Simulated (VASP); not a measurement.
A run of VASP 6.6.1:

Contents of INCAR:

```
SYSTEM = Al16Cu
ALGO = Normal ; DIPOL = 0.5 0.5 0.300
EDIFF = 1E-6 ; ENCUT = 520
GGA = PE ; IDIPOL = 3
ISIF = 2 ; ISMEAR = 0
IVDW = 12 ; LASPH = .True.
LCHARG = .True. ; LDIPOL = .True.
LELF = .True. ; LREAL = Auto
LVACPOTAV = .True. ; LVHAR = .True.
LWAVE = .False. ; NBANDS = 44
NELM = 60 ; PREC = Accurate
SIGMA = 0.1
```

Contents of KPOINTS:

```
k-points
0
Gamma
  5 4 1
  0 0 0
```

Contents of POSCAR:

```
Al16Cu
1.0
    5.6314608543      0.0000000000      0.0000000000
    0.0000000000      7.9640883162      0.0000000000
    0.0000000000      0.0000000000     21.3288851192
Al Cu
16 1
Direct
    0.2500000000      0.2500000000      0.1875391038
    0.2500000000      0.7500000000      0.1875391038
    0.7500000000      0.2500000000      0.1875391038
    0.7500000000      0.7500000000      0.1875391038
    0.0000000000      0.0000000000      0.2535465489
    0.0000000000      0.5000000000      0.2535465489
    0.5000000000      0.0000000000      0.2535465489
    0.5000000000      0.5000000000      0.2535465489
    0.2500000000      0.2500000000      0.3225569796
    0.2500000000      0.7500000000      0.3225569796
    0.7500000000      0.2500000000      0.3225569796
    0.7500000000      0.7500000000      0.3225569796
    0.0000000000      0.0000000000      0.3858094351
    0.0000000000      0.5000000000      0.3858094351
    0.5000000000      0.0000000000      0.3858094351
    0.5000000000      0.5000000000      0.3858094351
    0.0000000000      0.2500000000      0.5030213750
```

Potentials or basis: VASP PAW PBE potentials, release 64 (Al, Cu).

Launch:

```bash
$ cat potpaw_PBE.64/Al/POTCAR potpaw_PBE.64/Cu/POTCAR > POTCAR
$ mpirun -np 1 vasp_std > vasp.out
```

Hardware: 1 thread of Intel(R) Xeon(R) Platinum 8488C (Sapphire Rapids) (shared host).

Problem. Estimate the wall time of this run.

Solution. Wall time 29 min on 1 thread of Intel(R) Xeon(R) Platinum 8488C (Sapphire Rapids), with other jobs on the host, peak memory 0.88 GiB. Counts: scf iterations 33, k points 9.
